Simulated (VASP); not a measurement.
# MnBr (P1) in VASP: single point with PBE+U

Aim: the single point of MnBr with PBE+U.

Everything below comes from runs of VASP 6.6.1. Logs are shortened: lines on timing, memory, paths and dates and some standing lists are left out, and cuts for length are marked.

**1. The cell of the first run**

The typed cell holds 2 atoms: a = 3.744 Å, b = 3.783 Å, c = 6.206 Å, α = 88.79°, β = 87.48°, γ = 121.17°.

**2. Single point, PBE+U**

File INCAR:

```
  PREC = Accurate
  ENCUT = 400
  EDIFF = 1E-6
  ISMEAR = 1
  SIGMA = 0.0146
  LREAL = F
  LASPH = T
  NELM = 200
  ALGO = Normal
  ISIF = 2
  LWAVE = F
  LCHARG = F
  LMAXMIX = 4
  LDAU = T
  LDAUTYPE = 2
  LDAUL = 2 -1
  LDAUU = 5.8 0
  LDAUJ = 0 0
  LDAUPRINT = 1
  GGA = PE
  NBANDS = 17
  GGA_COMPAT = F
```

File KPOINTS:

```
Automatic mesh
0
Gamma
  6 6 3
  0 0.5 0.5
```

File POSCAR:

```
MnBr
1.0
    3.7423440000     -0.0508180000      0.0837740000
   -1.9151820000      3.2616300000      0.0406920000
    0.1357480000      0.1545130000      6.2022470000
Mn Br
1 1
Direct
    0.0355620000      0.0285160000      0.0053150000
    0.3741280000      0.7104340000      0.2712340000
```

Potentials or basis: VASP PAW PBE potentials, release 64 (Mn_pv, Br).

Run with:

```sh
$ cat potpaw_PBE.64/Mn_pv/POTCAR potpaw_PBE.64/Br/POTCAR > POTCAR
$ mpirun -np 1 vasp_std > vasp.out
```

OUTCAR:

```text
PREC = Accurate
   ENCUT = 400
   EDIFF = 1E-6
   ISMEAR = 1
   LREAL = F
   LASPH = T
   NELM = 200
   ISIF = 2
   GGA = PE

 ion  position               nearest neighbor table
   1  0.036  0.029  0.005-   2 2.60   2 2.73   2 2.82
   2  0.374  0.710  0.271-   1 2.60   1 2.73   1 2.82

  LATTYP: Found a triclinic cell.
 ALAT       =     3.6963937099
 B/A-ratio  =     2.4887686138
 C/A-ratio  =     1.0233126248
 COS(alpha) =     0.0041655527
 COS(beta)  =     0.4990895707
 COS(gamma) =     0.6429837114

  Lattice vectors:

 A1 = (  -1.8271620000,  -3.2108120000,  -0.1244660000)
 A2 = (  -5.7052540000,  -3.3145070000,  -6.4104870000)
 A3 = (   1.9151820000,  -3.2616300000,  -0.0406920000)

Analysis of symmetry for initial positions (statically):
=====================================================================
 Subroutine PRICEL returns:
 Original cell was already a primitive cell.

 Routine SETGRP: Setting up the symmetry group for a
 triclinic supercell.

 Subroutine GETGRP returns: Found  1 space group operations
 (whereof  1 operations were pure point group operations)
 out of a pool of  2 trial point group operations.

The static configuration has the point symmetry C_1 .

Analysis of symmetry for dynamics (positions and initial velocities):
=====================================================================
 Subroutine PRICEL returns:
 Original cell was already a primitive cell.

 Routine SETGRP: Setting up the symmetry group for a
 triclinic supercell.

 Subroutine GETGRP returns: Found  1 space group operations
 (whereof  1 operations were pure point group operations)
 out of a pool of  2 trial point group operations.

The dynamic configuration has the point symmetry C_1 .

 Subroutine INISYM returns: Found  1 space group operations
 (whereof  1 operations are pure point group operations),
 and found     1 'primitive' translations

----------------------------------------------------------------------------------------

                                     Primitive cell

  volume of cell :      75.0162

  direct lattice vectors                    reciprocal lattice vectors
     3.742344000 -0.050818000  0.083774000     0.269583831  0.158418580 -0.009846947
    -1.915182000  3.261630000  0.040692000     0.004374123  0.309260905 -0.007800174
     0.135748000  0.154513000  6.202247000    -0.003669978 -0.004168780  0.161416068

  length of vectors
     3.743626473  3.782566350  6.205656261     0.312839977  0.309390179  0.161511592

  position of ions in fractional coordinates (direct lattice)
     0.035562000  0.028516000  0.005315000
     0.374128000  0.710434000  0.271234000

  ion indices of the primitive-cell ions
   primitive index   ion index
                 1           1
                 2           2

----------------------------------------------------------------------------------------

 KPOINTS: Automatic mesh

Automatic generation of k-mesh.
 Grid dimensions read from file:
 generate k-points for:    6    6    3

 Generating k-lattice:

  Cartesian coordinates                     Fractional coordinates (reciprocal lattice)
     0.044930639  0.026403097 -0.001641158     0.166666667  0.000000000 -0.000000000
     0.000729020  0.051543484 -0.001300029    -0.000000000  0.166666667  0.000000000
    -0.001223326 -0.001389593  0.053805356     0.000000000  0.000000000  0.333333333

  Length of vectors
     0.052139996  0.051565030  0.053837197

  Shift w.r.t. Gamma in fractional coordinates (k-lattice)
     0.000000000  0.500000000  0.500000000

 Subroutine IBZKPT returns following result:
 ===========================================

 Found     54 irreducible k-points:

 Following reciprocal coordinates:
            Coordinates               Weight
  0.000000  0.083333  0.166667      2.000000
  0.166667  0.083333  0.166667      2.000000
  0.333333  0.083333  0.166667      2.000000
  0.500000  0.083333  0.166667      2.000000
 -0.333333  0.083333  0.166667      2.000000
 -0.166667  0.083333  0.166667      2.000000
[... 16 lines left out ...]
 -0.333333 -0.416667  0.166667      2.000000
 -0.166667 -0.416667  0.166667      2.000000
 [... further k-points ...]
   k-points           NKPTS =     54   k-points in BZ     NKDIM =     54   number of bands    NBANDS=     17
   number of dos      NEDOS =    301   number of ions     NIONS =      2
   total plane-waves  NPLWV =  26880
   dimension x,y,z NGX =    24 NGY =   28 NGZ =   40
   dimension x,y,z NGXF=    48 NGYF=   56 NGZF=   80
   ions per type =               1   1
   NGX,Y,Z   is equivalent  to a cutoff of  10.66, 12.31, 10.72 a.u.
   NGXF,Y,Z  is equivalent  to a cutoff of  21.32, 24.61, 21.43 a.u.
 SYSTEM =  unknown system
   PREC   = accura    normal or accurate (medium, high low for compatibility)
   ISTART =      0    job   : 0-new  1-cont  2-samecut
   ICHARG =      2    charge: 1-file 2-atom 10-const
   ISPIN  =      1    spin polarized calculation?
   LNONCOLLINEAR =      F non collinear calculations
   LSORBIT =      F    spin-orbit coupling
   LASPH  =      T    aspherical Exc in radial PAW
   ENCUT  =  400.0 eV  29.40 Ry    5.42 a.u.   6.10  6.17 10.12*2*pi/ulx,y,z
   NELM   =    200;   NELMIN=  2; NELMDL= -5     # of ELM steps
   EDIFF  = 0.1E-05   stopping-criterion for ELM
   LREAL  =      F    real-space projection
[... 7 lines left out ...]
   TEBEG  =    0.0;   TEEND  =   0.0 temperature during run
   PSTRESS=    0.0 pullay stress
   NELECT =      20.0000    total number of electrons
   NUPDOWN=      -1.0000    fix difference up-down
   EMIN   =  10.00;   EMAX   =-10.00  energy-range for DOS
   EFERMI =   0.00;   METHOD = LEGACY
   ISMEAR =     1;   SIGMA  =   0.01  broadening in eV -4-tet -1-fermi 0-gaus
   EFERMI_NEDOS =   21; number of points for ismear=-14 and -15
   IALGO  =     38    algorithm
   IMIX   =      4    mixing-type and parameters
     AMIX     =   0.40;   BMIX     =  1.00
     AMIX_MAG =   1.60;   BMIX_MAG =  1.00
  volume/ion in A,a.u.               =      37.51       253.12
  Fermi-wavevector in a.u.,A,eV,Ry     =   1.053658  1.991126 15.105136  1.110196
  Thomas-Fermi vector in A             =   2.188789
   LORBIT       =      0    0 simple, 1 ext, 2 COOP (PROOUT), +10 PAW based schemes
 LDA+U is selected, type is set to LDAUTYPE =  2
   angular momentum for each species LDAUL =     2   -1
   U (eV)           for each species LDAUU =   5.8  0.0
   J (eV)           for each species LDAUJ =   0.0  0.0
   GGA     = PE    functional components
   LHFCALC =     F    Hartree Fock is set to
   AEXX    =    0.0000 exact exchange contribution
   IVDW    =     0    specifies the selected vdW correction
   LEPSILON=     F    determine dielectric tensor
   LRPA    =     F    only Hartree local field effects (RPA)
 non-spin polarized calculation
 Methfessel and Paxton  Order N= 1 SIGMA  =   0.01
  energy-cutoff  :      400.00
  volume of cell :       75.02
 maximum number of plane-waves:      1374
   NGX = 13   NGY = 13   NGZ = 21

atom =   1  type =  1  l = 2

 onsite density matrix

spin component  1

  0.6947 -0.0190 -0.0434  0.3489  0.0690
 -0.0190  0.4419  0.1046 -0.0499  0.4120
 -0.0434  0.1046  0.8425  0.1063 -0.0888
  0.3489 -0.0499  0.1063  0.2393 -0.0402
  0.0690  0.4120 -0.0888 -0.0402  0.4806

spin component  2

  0.6947 -0.0190 -0.0434  0.3489  0.0690
 -0.0190  0.4419  0.1046 -0.0499  0.4120
 -0.0434  0.1046  0.8425  0.1063 -0.0888
  0.3489 -0.0499  0.1063  0.2393 -0.0402
  0.0690  0.4120 -0.0888 -0.0402  0.4806

 occupancies and eigenvectors

  o =  0.0209  v = -0.2195 -0.6535  0.1082  0.2707  0.6631  0.0000  0.0000  0.0000  0.0000  0.0000      0.0000  0.0000  0.0000  0.0000  0.0000  0.0000  0.0000  0.0000  0.0000  0.0000
  o =  0.0209  v =  0.0000  0.0000  0.0000  0.0000  0.0000 -0.2195 -0.6535  0.1082  0.2707  0.6631      0.0000  0.0000  0.0000  0.0000  0.0000  0.0000  0.0000  0.0000  0.0000  0.0000
  o =  0.0287  v =  0.4193 -0.2882  0.1848 -0.8251  0.1616  0.0000  0.0000  0.0000  0.0000  0.0000      0.0000  0.0000  0.0000  0.0000  0.0000  0.0000  0.0000  0.0000  0.0000  0.0000
  o =  0.0287  v =  0.0000  0.0000  0.0000  0.0000  0.0000  0.4193 -0.2882  0.1848 -0.8251  0.1616      0.0000  0.0000  0.0000  0.0000  0.0000  0.0000  0.0000  0.0000  0.0000  0.0000
  o =  0.8773  v =  0.0000  0.0000  0.0000  0.0000  0.0000  0.2850 -0.5965 -0.5829  0.1339 -0.4531      0.0000  0.0000  0.0000  0.0000  0.0000  0.0000  0.0000  0.0000  0.0000  0.0000
  o =  0.8773  v =  0.2850 -0.5965 -0.5829  0.1339 -0.4531  0.0000  0.0000  0.0000  0.0000  0.0000      0.0000  0.0000  0.0000  0.0000  0.0000  0.0000  0.0000  0.0000  0.0000  0.0000
  o =  0.8833  v =  0.0000  0.0000  0.0000  0.0000  0.0000 -0.1806 -0.3513  0.7246  0.0839 -0.5585      0.0000  0.0000  0.0000  0.0000  0.0000  0.0000  0.0000  0.0000  0.0000  0.0000
  o =  0.8833  v = -0.1806 -0.3513  0.7246  0.0839 -0.5585  0.0000  0.0000  0.0000  0.0000  0.0000      0.0000  0.0000  0.0000  0.0000  0.0000  0.0000  0.0000  0.0000  0.0000  0.0000
  o =  0.8889  v =  0.0000  0.0000  0.0000  0.0000  0.0000  0.8137  0.1031  0.2989  0.4700  0.1304      0.0000  0.0000  0.0000  0.0000  0.0000  0.0000  0.0000  0.0000  0.0000  0.0000
  o =  0.8889  v =  0.8137  0.1031  0.2989  0.4700  0.1304  0.0000  0.0000  0.0000  0.0000  0.0000      0.0000  0.0000  0.0000  0.0000  0.0000  0.0000  0.0000  0.0000  0.0000  0.0000

 number of electron      19.9999990 magnetization

 Free energy of the ion-electron system (eV)
  ---------------------------------------------------
  ext. energy  EPLUGINS =         0.00000000
  ---------------------------------------------------
  free energy    TOTEN  =        -3.75455610 eV

  energy without entropy =       -3.75465020  energy(sigma->0) =       -3.75458747

 E-fermi :   0.4655     XC(G=0):  -7.0745

 val. band max:        0.4575149184   @ k =   0.5000   0.0833   0.5000
 cond. band min:       0.6191284170   @ k =   0.0000  -0.0833   0.1667
 fundamental gap:      0.1616134986
 Fermi energy:         0.4654649000

 k-point     1 :       0.0000    0.0833    0.1667
  band No.  band energies     occupation
      1     -44.8358      2.00000
      2     -44.8307      2.00000
      3     -44.8123      2.00000
      4     -14.3337      2.00000
      5      -3.4630      2.00000
      6      -1.2367      2.00000
[... 9 lines left out ...]
     16       9.5748      0.00000
     17      10.3229      0.00000

 k-point     2 :       0.1667    0.0833    0.1667
  band No.  band energies     occupation
      1     -44.8365      2.00000
      2     -44.8326      2.00000
      3     -44.8128      2.00000
      4     -14.1786      2.00000
      5      -3.1361      2.00000
      6      -2.3317      2.00000
[... 9 lines left out ...]
     16       8.4296      0.00000
     17       9.7253      0.00000

 k-point     3 :       0.3333    0.0833    0.1667
  band No.  band energies     occupation
      1     -44.8382      2.00000
      2     -44.8339      2.00000
      3     -44.8134      2.00000
      4     -13.9534      2.00000
      5      -3.4388      2.00000
      6      -2.5887      2.00000
[... 9 lines left out ...]
     16       8.2619      0.00000
     17       8.8190      0.00000

 k-point     4 :       0.5000    0.0833    0.1667
  band No.  band energies     occupation
      1     -44.8388      2.00000
      2     -44.8338      2.00000
      3     -44.8137      2.00000
      4     -13.8919      2.00000
      5      -3.6745      2.00000
      6      -2.4595      2.00000
[... 9 lines left out ...]
     16       7.7307      0.00000
     17       8.3905      0.00000
[... 343 lines left out ...]
      1     -44.8388      2.00000
      2     -44.8320      2.00000
      3     -44.8145      2.00000
      4     -13.9302      2.00000
      5      -3.6771      2.00000
      6      -2.5048      2.00000
[... 9 lines left out ...]
     16       7.9156      0.00000
     17       8.7257      0.00000

 k-point    23 :      -0.3333   -0.4167    0.1667
  band No.  band energies     occupation
      1     -44.8381      2.00000
      2     -44.8343      2.00000
      3     -44.8140      2.00000
      4     -13.8779      2.00000
      5      -3.3037      2.00000
      6      -2.5898      2.00000
[... 9 lines left out ...]
     16       7.7492      0.00000
     17       9.1325      0.00000

 k-point    24 :      -0.1667   -0.4167    0.1667
  band No.  band energies     occupation
      1     -44.8367      2.00000
      2     -44.8363      2.00000
      3     -44.8132      2.00000
      4     -13.8841      2.00000
      5      -3.5134      2.00000
      6      -2.4590      2.00000
[... 9 lines left out ...]
     16       7.6062      0.00000
     17       8.5910      0.00000

 [... further k-points ...]
[... 5 lines left out ...]
  --------------------------------------------------------------------------------------
  -------------------------------------------------------------------------------------
  Total       -0.2315354     -0.5472199     -2.8085360      0.2114454     -0.0838298     -0.0823429
  in kB       -4.9450765    -11.6873908    -59.9840336      4.5160001     -1.7904167     -1.7586600
  external PRESSURE =     -25.5388336 kB  Pullay stress =       0.0000000 kB

 VOLUME and BASIS-vectors are now :
 -----------------------------------------------------------------------------
  energy-cutoff  :      400.00
  volume of cell :       75.02
      direct lattice vectors                 reciprocal lattice vectors
     3.742344000 -0.050818000  0.083774000     0.269583831  0.158418580 -0.009846947
    -1.915182000  3.261630000  0.040692000     0.004374123  0.309260905 -0.007800174
     0.135748000  0.154513000  6.202247000    -0.003669978 -0.004168780  0.161416068

 POSITION                                       TOTAL-FORCE (eV/Angst)
 -----------------------------------------------------------------------------------
      0.07919      0.09202      0.03710         0.067416      0.063749      1.216343
      0.07632      2.34007      1.74251        -0.067416     -0.063749     -1.216343
 -----------------------------------------------------------------------------------
    total drift:                                0.000118      0.001134     -0.002208

  FREE ENERGIE OF THE ION-ELECTRON SYSTEM (eV)
  ---------------------------------------------------
  free  energy   TOTEN  =        -3.7545561019 eV

  energy  without entropy=       -3.7546502042  energy(sigma->0) =       -3.75458747
```

It took 6.1 min on 1 thread of Intel Xeon (Emerald Rapids), shared host; peak memory 0.2 GiB.

Results:

* Free energy: -3.7546 eV
* Pressure: -2.6 GPa
* Largest force: 1.220 eV/Å
* Band gap on the k mesh: 0.16 eV

Forces in eV/Å, atoms in the order of the input:
```
Mn   0.067  0.064  1.216
Br  -0.067 -0.064 -1.216
```

Eigenvalues of the final occupation matrices:
| site | spin | trace | eigenvalues |
| --- | --- | --- | --- |
| site 1 d | 1 | 2.70 | 0.02 0.03 0.88 0.88 0.89 |
| site 1 d | 2 | 2.70 | 0.02 0.03 0.88 0.88 0.89 |

Caveat: the stress differs along the axes, from -6 to -0 GPa; a shifted mesh leaves out Γ, where band edges can lie; the run has no spin polarisation; forces of over 1 eV/Å act on the atoms, so gaps and moduli don't describe the material at rest. Spin polarisation is off, so any magnetic state and its effect on volume and gap are missing.
